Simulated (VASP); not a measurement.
# Te2As (P4_2/mnm) in VASP: further runs, part 2 of 2

VASP 6.6.1. Earlier steps stand in the parts before.

### 3 Single point, r2SCAN

This run uses another cell than the first one, of 31.50 Å³/atom.

Input file POSCAR:

```
Te2As
1.0
    6.6942937863      0.0000000000      0.0000000000
    0.0000000000      6.6942937863      0.0000000000
    0.0000000000      0.0000000000      4.2169925583
Te As
4 2
Direct
    0.2990415619      0.2990415619      0.0000000000
    0.2009584381      0.7990415619      0.5000000000
    0.7009584381      0.7009584381      0.0000000000
    0.7990415619      0.2009584381      0.5000000000
    0.0000000000      0.0000000000      0.0000000000
    0.5000000000      0.5000000000      0.5000000000
```

Input file INCAR.step1:

```
SYSTEM = Te2As
PREC = Accurate
ENCUT = 550
ISMEAR = 0
SIGMA = 0.1
LREAL = .FALSE.
LASPH = .TRUE.
NELM = 120
NBANDS = 26
GGA = PE
ALGO = Normal
EDIFF = 1E-5
LWAVE = .TRUE.
LCHARG = .FALSE.
GGA_COMPAT = .FALSE.
```

Input file INCAR.step2:

```
SYSTEM = Te2As
PREC = Accurate
ENCUT = 550
EDIFF = 1E-6
ISMEAR = 0
SIGMA = 0.1
LREAL = .FALSE.
LASPH = .TRUE.
NELM = 120
ALGO = Normal
ISIF = 2
LWAVE = .FALSE.
LCHARG = .FALSE.
METAGGA = R2SCAN
LMIXTAU = .TRUE.
NBANDS = 26
ISTART = 1
GGA_COMPAT = .FALSE.
```

Input file KPOINTS:

```
regular mesh
0
G
  6 6 10
  0 0 0
```

Potentials or basis: VASP PAW PBE potentials, release 64 (Te, As).

Launch:

```bash
$ cat potpaw_PBE.64/Te/POTCAR potpaw_PBE.64/As/POTCAR > POTCAR
$ cp INCAR.step1 INCAR
$ mpirun -np 1 vasp_std > vasp.out
$ cp INCAR.step2 INCAR
$ mpirun -np 1 vasp_std > vasp.out
```

OUTCAR:

```text
SYSTEM = Te2As
   PREC = Accurate
   ENCUT = 550
   EDIFF = 1E-6
   ISMEAR = 0
   LREAL = .FALSE.
   LASPH = .TRUE.
   NELM = 120
   ISIF = 2
   METAGGA = R2SCAN
   ISTART = 1

 ion  position               nearest neighbor table
   1  0.299  0.299  0.000-   5 2.83   6 2.84   6 2.84
   2  0.201  0.799  0.500-   6 2.83   5 2.84   5 2.84
   3  0.701  0.701  0.000-   5 2.83   6 2.84   6 2.84
   4  0.799  0.201  0.500-   6 2.83   5 2.84   5 2.84
   5  0.000  0.000  0.000-   1 2.83   3 2.83   2 2.84   4 2.84   2 2.84   4 2.84
   6  0.500  0.500  0.500-   2 2.83   4 2.83   3 2.84   1 2.84   1 2.84   3 2.84

  LATTYP: Found a simple tetragonal cell.
 ALAT       =     6.6942937863
 C/A-ratio  =     0.6299383763

  Lattice vectors:

 A1 = (   6.6942937863,   0.0000000000,   0.0000000000)
 A2 = (   0.0000000000,   6.6942937863,   0.0000000000)
 A3 = (   0.0000000000,   0.0000000000,   4.2169925583)

Analysis of symmetry for initial positions (statically):
=====================================================================
 Subroutine PRICEL returns:
 Original cell was already a primitive cell.

 Routine SETGRP: Setting up the symmetry group for a
 simple tetragonal supercell.

 Subroutine GETGRP returns: Found 16 space group operations
 (whereof  8 operations were pure point group operations)
 out of a pool of 16 trial point group operations.

The static configuration has the point symmetry D_2h.
 The point group associated with its full space group is D_4h.

Analysis of symmetry for dynamics (positions and initial velocities):
=====================================================================
 Subroutine PRICEL returns:
 Original cell was already a primitive cell.

 Routine SETGRP: Setting up the symmetry group for a
 simple tetragonal supercell.

 Subroutine GETGRP returns: Found 16 space group operations
 (whereof  8 operations were pure point group operations)
 out of a pool of 16 trial point group operations.

The dynamic configuration has the point symmetry D_2h.
[... 131 lines left out ...]
  Thomas-Fermi vector in A             =   2.049914
   LORBIT       =      0    0 simple, 1 ext, 2 COOP (PROOUT), +10 PAW based schemes
   METAGGA = R2SCAN    functional components
   LHFCALC =     F    Hartree Fock is set to
   AEXX    =    0.0000 exact exchange contribution
   IVDW    =     0    specifies the selected vdW correction
   LEPSILON=     F    determine dielectric tensor
   LRPA    =     F    only Hartree local field effects (RPA)
 non-spin polarized calculation
 Gauss-broadening in eV      SIGMA  =   0.10
  energy-cutoff  :      550.00
  volume of cell :      188.98
 maximum number of plane-waves:      5584
 NGX is ok and might be reduce to    54

 number of electron      33.9999997 magnetization

 Free energy of the ion-electron system (eV)
  ---------------------------------------------------
  ext. energy  EPLUGINS =         0.00000000
  ---------------------------------------------------
  free energy    TOTEN  =      -129.19505624 eV

  energy without entropy =     -129.16551601  energy(sigma->0) =     -129.18028613

 E-fermi :   4.4510     XC(G=0):  -9.4299

 val. band max:        4.4454223880   @ k =   0.5000   0.1667   0.0000
 cond. band min:       4.4561756765   @ k =   0.1667   0.0000   0.0000
 fundamental gap:      0.0107532884
 Fermi energy:         4.4509836949

 k-point     1 :       0.0000    0.0000    0.0000
  band No.  band energies     occupation
      1      -9.6285      2.00000
      2      -8.0162      2.00000
      3      -6.7178      2.00000
      4      -6.7178      2.00000
      5      -5.2945      2.00000
      6      -2.9985      2.00000
[... 685 lines left out ...]
     25      11.2726      0.00000
     26      11.2726      0.00000

 [... further k-points ...]

------------------------ aborting loop because EDIFF is reached ----------------------------------------

  FORCE on cell =-STRESS in cart. coord.  units (eV):
  Direction    XX          YY          ZZ          XY          YZ          ZX
  --------------------------------------------------------------------------------------
  -------------------------------------------------------------------------------------
  Total       -0.0287233     -0.0287233     -0.0451071      0.0000000      0.0000000      0.0000000
  in kB       -0.2435189     -0.2435189     -0.3824225      0.0000000      0.0000000      0.0000000
  external PRESSURE =      -0.2898201 kB  Pullay stress =       0.0000000 kB

 VOLUME and BASIS-vectors are now :
 -----------------------------------------------------------------------------
  energy-cutoff  :      550.00
  volume of cell :      188.98
      direct lattice vectors                 reciprocal lattice vectors
     6.694293786  0.000000000  0.000000000     0.149380955  0.000000000  0.000000000
     0.000000000  6.694293786  0.000000000     0.000000000  0.149380955  0.000000000
     0.000000000  0.000000000  4.216992558     0.000000000  0.000000000  0.237135823

 POSITION                                       TOTAL-FORCE (eV/Angst)
 -----------------------------------------------------------------------------------
      2.00187      2.00187      0.00000        -0.001092     -0.001092      0.000000
      1.34527      5.34902      2.10850         0.001092     -0.001092      0.000000
      4.69242      4.69242      0.00000         0.001092      0.001092     -0.000000
      5.34902      1.34527      2.10850        -0.001092      0.001092     -0.000000
      0.00000      0.00000      0.00000         0.000000      0.000000      0.000000
      3.34715      3.34715      2.10850         0.000000      0.000000      0.000000
 -----------------------------------------------------------------------------------
    total drift:                               -0.000000      0.000000     -0.000000

  FREE ENERGIE OF THE ION-ELECTRON SYSTEM (eV)
  ---------------------------------------------------
  free  energy   TOTEN  =      -129.1950562392 eV

  energy  without entropy=     -129.1655160150  energy(sigma->0) =     -129.18028613
```

Wall time 28 min (1 thread of Oxide Virtual Turin-like, shared host); peak memory 0.48 GiB.

Results:

```
Free energy            : -129.1951 eV
Pressure               : 0.0 GPa
Band gap on the k mesh : zero (bands 17 and 18 overlap by 1.21 eV)
```

Levels at points of the mesh, in eV from the Fermi level:
```
           k point  band 13  band 14  band 15  band 16  band 17  band 18  band 19  band 20  band 21  band 22
(0.00, 0.00, 0.00)    -0.72    -0.72    -0.58    -0.09    -0.09     0.61     0.61     0.89     2.20     3.47
(0.50, 0.00, 0.00)    -1.51    -1.51    -0.50    -0.50     0.27     0.27     1.96     1.96     2.20     2.20
(0.50, 0.50, 0.00)    -0.97    -0.97    -0.91    -0.91    -0.83    -0.83     1.13     1.13     3.03     3.03
(0.00, 0.00, 0.50)    -1.51    -1.51    -1.32    -1.32    -0.76    -0.76     3.72     3.72     3.74     3.74
(0.50, 0.00, 0.50)    -0.66    -0.66    -0.40    -0.40     0.19     0.19     0.29     0.29     3.17     3.17
(0.50, 0.50, 0.50)    -0.99    -0.99    -0.75    -0.75    -0.49    -0.49     2.91     2.91     3.65     3.65
```

Caveat: the PAW data sets were made with another functional, which shifts forces and pressure a little; spin-orbit coupling is left out, which moves the levels of the heavy elements.

The gap in the log of VASP goes by the Fermi energy; the results here count the filled bands.